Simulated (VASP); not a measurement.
# Cd (Pm-3m) in VASP: a series of runs

Cd is run at these levels: PBEsol; tasks: single point, relaxation of cell and atoms.

All numbers are computed with VASP 6.6.1; they aren't measurements. Logs are shortened: lines on timing, memory, paths and dates and some standing lists are left out, and cuts for length are marked.

## (1) The cell of the first run

It takes space group Pm-3m (No. 221, cubic). The conventional cell has a = 2.908 Å, b = 2.908 Å, c = 2.908 Å, α = 90.00°, β = 90.00°, γ = 90.00°. Within 3.8 Å of Cd (site symmetry m-3m) lie 6 Cd at 2.91 Å.

This isn't the form of Cd at room conditions, which is hcp.

## (2) Single point, PBEsol

Input file INCAR:

```
SYSTEM = Cd
PREC     = Accurate       ! precision mode
ENCUT    = 500            ! plane-wave cutoff, eV
EDIFF    = 1E-6           ! SCF threshold, eV
ISMEAR   = -1             ! smearing method
SIGMA    = 0.05           ! smearing width, eV
LREAL    = .FALSE.        ! projectors in reciprocal space
LASPH    = .TRUE.         ! aspherical terms in the spheres
NELM     = 120            ! most SCF steps
ALGO     = Normal         ! electronic algorithm
ISIF     = 2              ! what is computed and relaxed
LWAVE    = .FALSE.        ! write WAVECAR
LCHARG   = .FALSE.        ! write CHGCAR
GGA      = PS             ! functional
NBANDS   = 12             ! bands
GGA_COMPAT= .FALSE.
```

Input file KPOINTS:

```
Automatic mesh
0
G
  8 8 8
  0 0 0
```

Input file POSCAR:

```
Cd
1.0
    2.9079071871      0.0000000000      0.0000000000
    0.0000000000      2.9079071871      0.0000000000
    0.0000000000      0.0000000000      2.9079071871
Cd
1
Direct
    0.0000000000      0.0000000000      0.0000000000
```

Potentials or basis: VASP PAW PBE potentials, release 64 (Cd).

Started as:

```bash
> cat potpaw_PBE.64/Cd/POTCAR > POTCAR
> mpirun -np 1 vasp_std > vasp.out
```

OUTCAR:

```text
SYSTEM = Cd
   PREC = Accurate
   ENCUT = 500
   EDIFF = 1E-6
   ISMEAR = -1
   LREAL = .FALSE.
   LASPH = .TRUE.
   NELM = 120
   ISIF = 2
   GGA = PS

 ion  position               nearest neighbor table
   1  0.000  0.000  0.000-

  LATTYP: Found a simple cubic cell.
 ALAT       =     2.9079071871

  Lattice vectors:

 A1 = (   2.9079071871,   0.0000000000,   0.0000000000)
 A2 = (   0.0000000000,   2.9079071871,   0.0000000000)
 A3 = (   0.0000000000,   0.0000000000,   2.9079071871)

Analysis of symmetry for initial positions (statically):
=====================================================================
 Subroutine PRICEL returns:
 Original cell was already a primitive cell.

 Routine SETGRP: Setting up the symmetry group for a
 simple cubic supercell.

 Subroutine GETGRP returns: Found 48 space group operations
 (whereof 48 operations were pure point group operations)
 out of a pool of 48 trial point group operations.

The static configuration has the point symmetry O_h .

Analysis of symmetry for dynamics (positions and initial velocities):
=====================================================================
 Subroutine PRICEL returns:
 Original cell was already a primitive cell.

 Routine SETGRP: Setting up the symmetry group for a
 simple cubic supercell.

 Subroutine GETGRP returns: Found 48 space group operations
 (whereof 48 operations were pure point group operations)
 out of a pool of 48 trial point group operations.

The dynamic configuration has the point symmetry O_h .

 Subroutine INISYM returns: Found 48 space group operations
 (whereof 48 operations are pure point group operations),
 and found     1 'primitive' translations

----------------------------------------------------------------------------------------

                                     Primitive cell

  volume of cell :      24.5890

  direct lattice vectors                    reciprocal lattice vectors
     2.907907187  0.000000000  0.000000000     0.343889930  0.000000000  0.000000000
     0.000000000  2.907907187  0.000000000     0.000000000  0.343889930  0.000000000
     0.000000000  0.000000000  2.907907187     0.000000000  0.000000000  0.343889930

  length of vectors
     2.907907187  2.907907187  2.907907187     0.343889930  0.343889930  0.343889930

  position of ions in fractional coordinates (direct lattice)
     0.000000000  0.000000000  0.000000000

  ion indices of the primitive-cell ions
   primitive index   ion index
                 1           1

----------------------------------------------------------------------------------------

 KPOINTS: Automatic mesh

Automatic generation of k-mesh.
 Grid dimensions read from file:
 generate k-points for:    8    8    8

 Generating k-lattice:

  Cartesian coordinates                     Fractional coordinates (reciprocal lattice)
     0.042986241  0.000000000  0.000000000     0.125000000  0.000000000  0.000000000
     0.000000000  0.042986241  0.000000000     0.000000000  0.125000000  0.000000000
     0.000000000  0.000000000  0.042986241     0.000000000  0.000000000  0.125000000

  Length of vectors
     0.042986241  0.042986241  0.042986241

  Shift w.r.t. Gamma in fractional coordinates (k-lattice)
     0.000000000  0.000000000  0.000000000

 Subroutine IBZKPT returns following result:
 ===========================================

 Found     35 irreducible k-points:

 Following reciprocal coordinates:
            Coordinates               Weight
  0.000000  0.000000  0.000000      1.000000
  0.125000  0.000000  0.000000      6.000000
  0.250000  0.000000  0.000000      6.000000
  0.375000  0.000000  0.000000      6.000000
  0.500000  0.000000  0.000000      3.000000
  0.125000  0.125000  0.000000     12.000000
[... 16 lines left out ...]
  0.375000  0.375000  0.125000     24.000000
  0.500000  0.375000  0.125000     24.000000
 [... further k-points ...]
   k-points           NKPTS =     35   k-points in BZ     NKDIM =     35   number of bands    NBANDS=     12
   number of dos      NEDOS =    301   number of ions     NIONS =      1
   total plane-waves  NPLWV =  13824
   dimension x,y,z NGX =    24 NGY =   24 NGZ =   24
   dimension x,y,z NGXF=    48 NGYF=   48 NGZF=   48
   ions per type =               1
   NGX,Y,Z   is equivalent  to a cutoff of  13.72, 13.72, 13.72 a.u.
   NGXF,Y,Z  is equivalent  to a cutoff of  27.44, 27.44, 27.44 a.u.
 SYSTEM =  Cd
   PREC   = accura    normal or accurate (medium, high low for compatibility)
   ISTART =      0    job   : 0-new  1-cont  2-samecut
   ICHARG =      2    charge: 1-file 2-atom 10-const
   ISPIN  =      1    spin polarized calculation?
   LNONCOLLINEAR =      F non collinear calculations
   LSORBIT =      F    spin-orbit coupling
   LASPH  =      T    aspherical Exc in radial PAW
   ENCUT  =  500.0 eV  36.75 Ry    6.06 a.u.   5.30  5.30  5.30*2*pi/ulx,y,z
   NELM   =    120;   NELMIN=  2; NELMDL= -5     # of ELM steps
   EDIFF  = 0.1E-05   stopping-criterion for ELM
   LREAL  =      F    real-space projection
   EDIFFG = 0.1E-04   stopping-criterion for IOM
   NSW    =      0    number of steps for IOM
   IBRION =     -1    ionic relax: 0-MD 1-quasi-New 2-CG
   NFREE  =      0    steps in history (QN), initial steepest desc. (CG)
   ISIF   =      2    stress and relaxation
   ISYM   =      2    0-nonsym 1-usesym 2-fastsym
   POTIM  = 0.5000    time-step for ionic-motion
   TEBEG  =    0.0;   TEEND  =   0.0 temperature during run
   PSTRESS=    0.0 pullay stress
   NELECT =      12.0000    total number of electrons
   NUPDOWN=      -1.0000    fix difference up-down
   EMIN   =  10.00;   EMAX   =-10.00  energy-range for DOS
   EFERMI =   0.00;   METHOD = LEGACY
   ISMEAR =    -1;   SIGMA  =   0.05  broadening in eV -4-tet -1-fermi 0-gaus
   EFERMI_NEDOS =   21; number of points for ismear=-14 and -15
   IALGO  =     38    algorithm
   IMIX   =      4    mixing-type and parameters
     AMIX     =   0.40;   BMIX     =  1.00
     AMIX_MAG =   1.60;   BMIX_MAG =  1.00
  volume/ion in A,a.u.               =      24.59       165.94
  Fermi-wavevector in a.u.,A,eV,Ry     =   1.288906  2.435680 22.603082  1.661280
  Thomas-Fermi vector in A             =   2.420832
   LORBIT       =      0    0 simple, 1 ext, 2 COOP (PROOUT), +10 PAW based schemes
   GGA     = PS    functional components
   LHFCALC =     F    Hartree Fock is set to
   AEXX    =    0.0000 exact exchange contribution
   IVDW    =     0    specifies the selected vdW correction
   LEPSILON=     F    determine dielectric tensor
   LRPA    =     F    only Hartree local field effects (RPA)
 non-spin polarized calculation
  energy-cutoff  :      500.00
  volume of cell :       24.59
 maximum number of plane-waves:       647
 NGX is ok and might be reduce to    24

 number of electron      11.9999993 magnetization

 Free energy of the ion-electron system (eV)
  ---------------------------------------------------
  ext. energy  EPLUGINS =         0.00000000
  ---------------------------------------------------
  free energy    TOTEN  =        -1.03839306 eV

  energy without entropy =       -1.03637317  energy(sigma->0) =       -1.03738311

 E-fermi :   2.0197     XC(G=0): -10.4613

 val. band max:        1.5394664967   @ k =   0.5000   0.3750   0.1250
 cond. band min:       2.1169678234   @ k =   0.5000   0.3750   0.0000
 fundamental gap:      0.5775013267
 Fermi energy:         2.0197219904

 k-point     1 :       0.0000    0.0000    0.0000
  band No.  band energies     occupation
      1      -7.9160      2.00000
      2      -7.9160      2.00000
      3      -6.3311      2.00000
      4      -6.3311      2.00000
      5      -6.3311      2.00000
      6      -6.2122      2.00000
      7      12.0308      0.00000
      8      12.0308      0.00000
      9      12.0308      0.00000
     10      15.7207      0.00000
     11      15.7207      0.00000
     12      16.6043      0.00000

 k-point     2 :       0.1250    0.0000    0.0000
  band No.  band energies     occupation
      1      -7.8963      2.00000
      2      -7.7863      2.00000
      3      -6.4034      2.00000
      4      -6.4034      2.00000
      5      -6.3250      2.00000
      6      -5.8988      2.00000
      7       9.2741      0.00000
      8      12.4200      0.00000
      9      12.4200      0.00000
     10      15.8089      0.00000
     11      16.3471      0.00000
     12      19.2564      0.00000

 k-point     3 :       0.2500    0.0000    0.0000
  band No.  band energies     occupation
      1      -7.8482      2.00000
      2      -7.5194      2.00000
      3      -6.5734      2.00000
      4      -6.5734      2.00000
      5      -6.3102      2.00000
      6      -4.8894      2.00000
      7       5.5767      0.00000
      8      13.5141      0.00000
      9      13.5141      0.00000
     10      16.0692      0.00000
     11      16.6858      0.00000
     12      22.8234      0.00000
[... 286 lines left out ...]
 k-point    23 :       0.3750    0.3750    0.1250
  band No.  band energies     occupation
      1      -7.4493      2.00000
      2      -7.2819      2.00000
      3      -6.8034      2.00000
      4      -6.7920      2.00000
      5      -6.2909      2.00000
      6      -0.1976      2.00000
      7       4.2220      0.00000
      8       6.1578      0.00000
      9      10.5822      0.00000
     10      14.7922      0.00000
     11      18.7515      0.00000
     12      19.3136      0.00000

 k-point    24 :       0.5000    0.3750    0.1250
  band No.  band energies     occupation
      1      -7.5499      2.00000
      2      -7.2488      2.00000
      3      -6.8659      2.00000
      4      -6.7847      2.00000
      5      -6.1116      2.00000
      6       1.5395      1.99987
      7       2.4878      0.00017
      8       6.6157      0.00000
      9       9.0023      0.00000
     10      16.5577      0.00000
     11      16.7684      0.00000
     12      20.6875      0.00000

 [... further k-points ...]

------------------------ aborting loop because EDIFF is reached ----------------------------------------

  FORCE on cell =-STRESS in cart. coord.  units (eV):
  Direction    XX          YY          ZZ          XY          YZ          ZX
  --------------------------------------------------------------------------------------
  -------------------------------------------------------------------------------------
  Total        0.0441604      0.0441604      0.0441604      0.0000000      0.0000000      0.0000000
  in kB        2.8774102      2.8774102      2.8774102      0.0000000      0.0000000      0.0000000
  external PRESSURE =       2.8774102 kB  Pullay stress =       0.0000000 kB

 VOLUME and BASIS-vectors are now :
 -----------------------------------------------------------------------------
  energy-cutoff  :      500.00
  volume of cell :       24.59
      direct lattice vectors                 reciprocal lattice vectors
     2.907907187  0.000000000  0.000000000     0.343889930  0.000000000  0.000000000
     0.000000000  2.907907187  0.000000000     0.000000000  0.343889930  0.000000000
     0.000000000  0.000000000  2.907907187     0.000000000  0.000000000  0.343889930

 POSITION                                       TOTAL-FORCE (eV/Angst)
 -----------------------------------------------------------------------------------
      0.00000      0.00000      0.00000         0.000000      0.000000      0.000000
 -----------------------------------------------------------------------------------
    total drift:                                0.000000     -0.000000      0.000000

  FREE ENERGIE OF THE ION-ELECTRON SYSTEM (eV)
  ---------------------------------------------------
  free  energy   TOTEN  =        -1.0383930554 eV

  energy  without entropy=       -1.0363731722  energy(sigma->0) =       -1.03738311
```

Wall time 11 s (1 thread of Intel Xeon 8259CL, shared host); peak memory 0.14 GiB.

What came out:

```
Free energy            : -1.0384 eV
Pressure               : 0.3 GPa
Band gap on the k mesh : zero (bands 6 and 7 overlap by 7.09 eV)
```

Levels at points of the mesh, in eV from the Fermi level:
| k point | band 4 | band 5 | band 6 | band 7 | band 8 | band 9 |
| --- | --- | --- | --- | --- | --- | --- |
| (0.00, 0.00, 0.00) | -8.35 | -8.35 | -8.23 | 10.01 | 10.01 | 10.01 |
| (0.50, 0.00, 0.00) | -8.82 | -8.31 | -2.91 | -2.63 | 14.13 | 14.13 |
| (0.50, 0.50, 0.00) | -8.75 | -7.93 | 0.89 | 0.89 | 1.93 | 5.59 |
| (0.50, 0.50, 0.50) | -7.90 | -7.90 | 4.46 | 4.46 | 4.46 | 7.90 |

Caveat: the PAW data sets were made with another functional, which shifts forces and pressure a little.

(Part 1 of 2 ends here.)

The gap in the log of VASP goes by the Fermi energy; the results here count the filled bands.